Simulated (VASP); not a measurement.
KNaHCl:

```
K Na H Cl
1.0
     4.62734    0.00000    0.00000
    -2.31367    4.00740    0.00000
     0.00000    0.00000    5.35846
K Na H Cl
1 1 1 1
Cartesian
  0.0000 2.6716 2.4226
  0.0000 0.0000 0.0000
  2.3137 1.3358 5.0187
  2.3137 1.3358 3.2183
```

The cell was generated, and may not be a known phase.

```yaml
Program: VASP 6.6.1
Task: relaxation of cell and atoms
Functional: PBE
Potentials_or_basis: VASP PAW PBE potentials, release 64 (K_sv, Na_pv, H, Cl)
Cutoff: 500 eV
k_mesh: 4 × 4 × 3
Occupations: gaussian, width 0.15 eV
Spin: no spin polarisation
```

At the start: pressure 5.0 GPa; volume 24.84 Å³/atom.

Problem. How do energy, volume and symmetry change on relaxing?

Solution. Over 24 steps the energy falls by 680.1 meV/atom and the volume is 23.79 Å³/atom (-4.2 %); space group P3m1 (No. 156, to 0.1 Å) before and after.

The path:
```
step  energy change (eV)  largest force (eV/Å)  pressure (GPa)  volume (Å³)
   1              0.0000                2.3306            4.99        99.37
   2             -0.8635                1.5819            1.97       110.73
   3             -1.5571                0.5350           -0.61       134.40
   4             -1.6207                0.3736           -0.96       142.39
   5             -1.6449                0.2422           -1.27       152.11
   6             -1.7730                0.3068           -0.47       143.58
   7             -1.7976                0.4851            0.13       138.88
   8             -1.7979                0.5170            0.24       138.14
   9             -1.8519                0.5197            0.06       137.51
  10             -1.9945                0.3637           -0.75       135.42
  11             -1.9374                0.5037           -2.92       130.40
  12             -2.0465                0.2484           -1.51       133.90
  13             -2.0774                0.2646           -1.53       131.28
  14             -2.1641                0.3229           -1.58       123.62
  15             -2.3011                0.4956           -1.60       109.15
  16             -2.2244                0.7877            1.24        83.46
  17             -2.3461                0.6119           -1.33       101.26
  18             -2.4753                0.6349           -0.55        94.80
  19             -2.5762                0.5285            1.47        85.22
  20             -2.6306                0.4307            1.12        86.98
  21             -2.7064                0.1765            0.29        92.23
  22             -2.7079                0.1483            0.19        93.02
  23             -2.7153                0.1161            0.03        93.85
  24             -2.7203                0.0712           -0.21        95.17
```

Final structure:
```
CELL_PARAMETERS angstrom
3.95871 0.00000 0.00000
-1.97935 3.42834 0.00000
0.00000 0.00000 7.01267
ATOMIC_POSITIONS crystal
K 0.33333 0.66667 0.34680
Na 0.00000 0.00000 0.89371
H 0.66667 0.33333 0.10344
Cl 0.66667 0.33333 0.64534
```

Caveat: a cell axis changed by over 15 % at a fixed basis, so the end point is rough; the relaxation stopped at a loose force limit of 0.08 eV/Å, so its end isn't a converged minimum.

Run time: the PBE cell relaxation behind this (4 atoms in its input) needed 6.5 min of wall time on one MPI rank of Intel Xeon 8481C. The command was `mpirun -np 1 vasp_std > vasp.out`. The host was shared with other jobs.
